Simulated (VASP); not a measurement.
# HRh12 in VASP: single point with PBE

Aim: the single point of HRh12 with PBE.

Program: VASP 6.6.1. These are calculated values, not measurements. Logs are shortened: lines on timing, memory, paths and dates and some standing lists are left out, and cuts for length are marked.

### 1 The cell of the first run

The cell holds a slab with vacuum, 13 atoms: a = 5.417 Å, b = 5.417 Å, c = 19.174 Å, α = 90.00°, β = 90.00°, γ = 90.00°.

### 2 Single point, PBE

Input file INCAR:

```
SYSTEM = HRh12
  PREC = Accurate
  ENCUT = 520
  EDIFF = 1E-6
  ISMEAR = 0
  SIGMA = 0.1
  LREAL = .FALSE.
  LASPH = .TRUE.
  NELM = 60
  ALGO = Normal
  ISIF = 2
  LWAVE = .FALSE.
  LCHARG = .TRUE.
  LDIPOL = .TRUE.
  IDIPOL = 3
  DIPOL = 0.5 0.5 0.318
  GGA = PE
  LELF = .TRUE.
  LVHAR = .TRUE.
  LVACPOTAV = .TRUE.
  NBANDS = 102
```

Input file KPOINTS:

```
regular mesh
0
G
  5 5 1
  0 0 0
```

Input file POSCAR:

```
HRh12
1.0
    5.4165863251      0.0000000000      0.0000000000
    0.0000000000      5.4165863251      0.0000000000
    0.0000000000      0.0000000000     19.1737394690
Rh H
12 1
Direct
    0.2500000000      0.2500000000      0.2086186686
    0.2500000000      0.7500000000      0.2086186686
    0.7500000000      0.2500000000      0.2086186686
    0.7500000000      0.7500000000      0.2086186686
    0.0000000000      0.0000000000      0.3044995961
    0.0000000000      0.5000000000      0.3044995961
    0.5000000000      0.0000000000      0.3044995961
    0.5000000000      0.5000000000      0.3044995961
    0.2500000000      0.2500000000      0.4002213278
    0.2500000000      0.7500000000      0.4002213278
    0.7500000000      0.2500000000      0.4002213278
    0.7500000000      0.7500000000      0.4002213278
    0.2500000000      0.3333333333      0.4798006829
```

Potentials or basis: VASP PAW PBE potentials, release 64 (Rh_pv, H).

Command:

```
$ cat potpaw_PBE.64/Rh_pv/POTCAR potpaw_PBE.64/H/POTCAR > POTCAR
$ mpirun -np 1 vasp_std > vasp.out
```

OUTCAR:

```text
SYSTEM = HRh12
   PREC = Accurate
   ENCUT = 520
   EDIFF = 1E-6
   ISMEAR = 0
   LREAL = .FALSE.
   LASPH = .TRUE.
   NELM = 60
   ISIF = 2
   GGA = PE

 ion  position               nearest neighbor table
   1  0.250  0.250  0.209-   5 2.65   6 2.65   7 2.65   8 2.65   2 2.71   3 2.71   2 2.71   3 2.71

   2  0.250  0.750  0.209-   5 2.65   6 2.65   7 2.65   8 2.65   1 2.71   4 2.71   1 2.71   4 2.71

   3  0.750  0.250  0.209-   5 2.65   6 2.65   7 2.65   8 2.65   1 2.71   4 2.71   4 2.71   1 2.71
[... 15 lines left out ...]
  11  0.750  0.250  0.400-   5 2.65   6 2.65   7 2.65   8 2.65   9 2.71  12 2.71  12 2.71   9 2.71

  12  0.750  0.750  0.400-   5 2.65   6 2.65   7 2.65   8 2.65  10 2.71  11 2.71  11 2.71  10 2.71

  13  0.250  0.333  0.480-   9 1.59

  LATTYP: Found a simple tetragonal cell.
 ALAT       =     5.4165863251
 C/A-ratio  =     3.5398197902

  Lattice vectors:

 A1 = (   5.4165863251,   0.0000000000,   0.0000000000)
 A2 = (   0.0000000000,   5.4165863251,   0.0000000000)
 A3 = (   0.0000000000,   0.0000000000,  19.1737394690)

Analysis of symmetry for initial positions (statically):
=====================================================================
 Subroutine PRICEL returns:
 Original cell was already a primitive cell.

 Routine SETGRP: Setting up the symmetry group for a
 simple tetragonal supercell.

 Subroutine GETGRP returns: Found  2 space group operations
 (whereof  1 operations were pure point group operations)
 out of a pool of 16 trial point group operations.

The static configuration has the point symmetry C_1 .
 The point group associated with its full space group is C_1h.

Analysis of symmetry for dynamics (positions and initial velocities):
=====================================================================
 Subroutine PRICEL returns:
 Original cell was already a primitive cell.

 Routine SETGRP: Setting up the symmetry group for a
 simple tetragonal supercell.

 Subroutine GETGRP returns: Found  2 space group operations
 (whereof  1 operations were pure point group operations)
 out of a pool of 16 trial point group operations.

The dynamic configuration has the point symmetry C_1 .
 The point group associated with its full space group is C_1h.

 Subroutine INISYM returns: Found  2 space group operations
 (whereof  1 operations are pure point group operations),
 and found     1 'primitive' translations

----------------------------------------------------------------------------------------
[... 117 lines left out ...]
   IMIX   =      4    mixing-type and parameters
     AMIX     =   0.40;   BMIX     =  1.00
     AMIX_MAG =   1.60;   BMIX_MAG =  1.00
  volume/ion in A,a.u.               =      43.27       292.02
  Fermi-wavevector in a.u.,A,eV,Ry     =   1.121799  2.119892 17.122014  1.258433
  Thomas-Fermi vector in A             =   2.258455
   LORBIT       =      0    0 simple, 1 ext, 2 COOP (PROOUT), +10 PAW based schemes
   GGA     = PE    functional components
   LHFCALC =     F    Hartree Fock is set to
   AEXX    =    0.0000 exact exchange contribution
   IVDW    =     0    specifies the selected vdW correction
   LEPSILON=     F    determine dielectric tensor
   LRPA    =     F    only Hartree local field effects (RPA)
 non-spin polarized calculation
 Gauss-broadening in eV      SIGMA  =   0.10
  energy-cutoff  :      520.00
  volume of cell :      562.55
 maximum number of plane-waves:     15180
   NGX = 21   NGY = 21   NGZ = 71

 dipolmoment           0.000000      0.000000     -0.419723 electrons x Angstroem

 number of electron     181.0000092 magnetization

 dipolmoment           0.000000      0.000000      0.040644 electrons x Angstroem

 Free energy of the ion-electron system (eV)
  ---------------------------------------------------
  ext. energy  EPLUGINS =         0.00000000
  ---------------------------------------------------
  free energy    TOTEN  =       -82.23011592 eV

  energy without entropy =      -82.14241400  energy(sigma->0) =      -82.18626496

 E-fermi :  -0.0673     XC(G=0):  -5.1986

 val. band max:       -0.0704104608   @ k =   0.4000   0.2000   0.0000
 cond. band min:      -0.0411190212   @ k =   0.4000   0.0000   0.0000
 fundamental gap:      0.0292914397
 Fermi energy:        -0.0673292546

 k-point     1 :       0.0000    0.0000    0.0000
  band No.  band energies     occupation
      1     -47.0880      2.00000
      2     -47.0737      2.00000
      3     -47.0258      2.00000
      4     -47.0242      2.00000
      5     -46.9007      2.00000
      6     -46.8827      2.00000
[... 934 lines left out ...]
    101       0.7349      0.00000
    102       1.3943      0.00000

------------------------ aborting loop because EDIFF is reached ----------------------------------------

  FORCE on cell =-STRESS in cart. coord.  units (eV):
  Direction    XX          YY          ZZ          XY          YZ          ZX
  --------------------------------------------------------------------------------------
  -------------------------------------------------------------------------------------
  Total       -7.1394766     -7.3041622      0.4348272      0.0000000      0.4607444      0.0000000
  in kB      -20.3338116    -20.8028497      1.2384233      0.0000000      1.3122376      0.0000000
  external PRESSURE =     -13.2994127 kB  Pullay stress =       0.0000000 kB

 VOLUME and BASIS-vectors are now :
 -----------------------------------------------------------------------------
  energy-cutoff  :      520.00
  volume of cell :      562.55
      direct lattice vectors                 reciprocal lattice vectors
     5.416586325  0.000000000  0.000000000     0.184618123  0.000000000  0.000000000
     0.000000000  5.416586325  0.000000000     0.000000000  0.184618123  0.000000000
     0.000000000  0.000000000 19.173739469     0.000000000  0.000000000  0.052154667

 POSITION                                       TOTAL-FORCE (eV/Angst)
 -----------------------------------------------------------------------------------
      1.35415      1.35415      4.00000         0.000000     -0.042057      0.002323
      1.35415      4.06244      4.00000         0.000000      0.024947      0.003989
      4.06244      1.35415      4.00000         0.000000      0.034210      0.009315
      4.06244      4.06244      4.00000         0.000000     -0.092723     -0.142609
      0.00000      0.00000      5.83840         0.014808     -0.000250      0.052383
      0.00000      2.70829      5.83840         0.022402     -0.017143     -0.068225
      2.70829      0.00000      5.83840        -0.014808     -0.000250      0.052383
      2.70829      2.70829      5.83840        -0.022402     -0.017143     -0.068225
      1.35415      1.35415      7.67374         0.000000      0.117604     -0.031145
      1.35415      4.06244      7.67374         0.000000     -0.072076      0.172197
      4.06244      1.35415      7.67374         0.000000     -0.030311      0.118191
      4.06244      4.06244      7.67374         0.000000      0.017166     -0.121661
      1.35415      1.80553      9.19957         0.000000      0.078027      0.021085
 -----------------------------------------------------------------------------------
    total drift:                               -0.000000     -0.000049     -0.000253

  FREE ENERGIE OF THE ION-ELECTRON SYSTEM (eV)
  ---------------------------------------------------
  free  energy   TOTEN  =       -82.2301159210 eV

  energy  without entropy=      -82.1424140000  energy(sigma->0) =      -82.18626496

 vacuum level on the upper side and lower side of the slab         5.124         4.873
```

OSZICAR:

```text
N       E                     dE             d eps       ncg     rms          rms(c)
DAV:   1     0.176326595150E+04    0.17633E+04   -0.11408E+05  2428   0.165E+03
DAV:   2    -0.205452608851E+02   -0.17838E+04   -0.17436E+04  1980   0.471E+02
DAV:   3    -0.846398205921E+02   -0.64095E+02   -0.59148E+02  2352   0.838E+01
[... 24 lines left out ...]
DAV:  28    -0.822300541789E+02   -0.10064E-03   -0.88043E-06  1650   0.915E-03    0.189E-03
DAV:  29    -0.822300943088E+02   -0.40130E-04   -0.28868E-06  1534   0.291E-03    0.154E-03
DAV:  30    -0.822301118470E+02   -0.17538E-04   -0.12927E-06  1324   0.194E-03    0.168E-03
DAV:  31    -0.822301149955E+02   -0.31485E-05   -0.19846E-07  1108   0.126E-03    0.745E-04
DAV:  32    -0.822301159210E+02   -0.92548E-06   -0.12025E-07  1042   0.702E-04
   1 F= -.82230116E+02 E0= -.82186265E+02  d E =-.877019E-01
```

Run time: 44 min. Hardware: 1 thread of Intel Xeon 8259CL, shared host; peak memory 0.71 GiB.

What came out:

```yaml
Free_energy: -82.2301 eV
Largest_force: 0.187 eV/Å
Band_gap_on_the_k_mesh: zero (an odd number of electrons rules out a gap without spin polarisation)
```

Forces on the atoms (eV/Å):
```
Rh   0.000 -0.042  0.002
Rh   0.000  0.025  0.004
Rh   0.000  0.034  0.009
Rh   0.000 -0.093 -0.143
Rh   0.015  0.000  0.052
Rh   0.022 -0.017 -0.068
Rh  -0.015  0.000  0.052
Rh  -0.022 -0.017 -0.068
Rh   0.000  0.118 -0.031
Rh   0.000 -0.072  0.172
Rh   0.000 -0.030  0.118
Rh   0.000  0.017 -0.122
H    0.000  0.078  0.021
```

The gap in the log of VASP goes by the Fermi energy; the results here count the filled bands.